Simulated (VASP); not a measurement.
Set up this calculation in VASP 6.6.1, as the native input.

* Task: relaxation of cell and atoms
* Functional: BLYP
* Dispersion: D3(BJ)
* Potentials or basis: VASP PAW PBE potentials, release 64 (Ni)
* Cutoff: 600 eV
* k mesh: 15 × 15 × 8
* Occupations: fermi-dirac, width 0.1 eV
* Spin: collinear spin, antiferromagnetic start
* Starting moments: [1.0, -1.0] μB
* Dipole correction: no
* Further INCAR settings: ALGO = Normal; EDIFF = 1e-06; IBRION = 2; EDIFFG = -0.01; NSW = 80; ISIF = 3

The structure of Ni lies in POSCAR:

```
Ni
1.0
    2.4480230000      0.0000000000      0.0000000000
   -1.2240110000      2.1200500000      0.0000000000
    0.0000000000      0.0000000000      4.0728080000
Ni
2
Direct
    0.3333333333      0.6666666667      0.2500000000
    0.6666666667      0.3333333333      0.7500000000
```

This isn't the form of Ni at room conditions, which is fcc.

These files were run (other wordings do the same):

INCAR

```
SYSTEM = Ni
PREC     = Accurate       ! precision mode
ENCUT    = 600            ! plane-wave cutoff, eV
EDIFF    = 1E-6           ! SCF threshold, eV
ISMEAR   = -1             ! smearing method
SIGMA    = 0.1            ! smearing width, eV
LREAL    = .FALSE.        ! projectors in reciprocal space
LASPH    = .TRUE.         ! aspherical terms in the spheres
NELM     = 150            ! most SCF steps
ALGO     = Normal         ! electronic algorithm
ISIF     = 3              ! what is computed and relaxed
LWAVE    = .FALSE.        ! write WAVECAR
LCHARG   = .FALSE.        ! write CHGCAR
ISPIN    = 2              ! spin polarisation
MAGMOM   = 1 -1           ! initial moments
LORBIT   = 11             ! projections on sites
LMAXMIX  = 4              ! l up to which the mixer works
GGA      = B5             ! functional
ALDAX    = 1.0          
AGGAX    = 1.0          
AGGAC    = 1.0          
ALDAC    = 0.0          
IVDW     = 12             ! dispersion correction
VDW_S6   = 1.0          
VDW_S8   = 2.6996       
VDW_A1   = 0.4298       
VDW_A2   = 4.2359       
IBRION   = 2              ! ionic algorithm
NSW      = 80             ! ionic steps
EDIFFG   = -0.01          ! ionic threshold
```

KPOINTS

```
regular mesh
0
G
  15 15 8
  0 0 0
```

Potentials or basis: VASP PAW PBE potentials, release 64 (Ni).

Run with:

```console
$ cat potpaw_PBE.64/Ni/POTCAR > POTCAR
$ mpirun -np 1 vasp_std > vasp.out
```

It gave:

```
Relaxed volume                                        : 10.53 Å³/atom
Relaxed cell                                          : a = 2.454 Å, b = 2.454 Å, c = 4.041 Å, α = 90.00°, β = 90.00°, γ = 120.00°
Space group after relaxing (to 0.1 Å)                 : P6_3/mmc (No. 194)
Energy gained by relaxing                             : 0.5 meV/atom
Ionic steps                                           : 5
Pressure after relaxing                               : 0.0 GPa
Band gap on the k mesh                                : zero (filled and empty bands overlap)
Net moment                                            : 0.00 μB per cell
Valence electrons inside the program's atomic spheres : Ni 9.41
Dispersion energy per atom                            : -1.087 eV
```

Caveat: the dispersion term is far too large for a dense solid, which distorts pressure and volume; the moments typed at the start vanished in this run; the PAW data sets were made with another functional, which shifts forces and pressure a little.

Run time: 4 min on 1 thread of Oxide Virtual Turin-like Processor, on a shared host, peak memory 0.18 GiB.
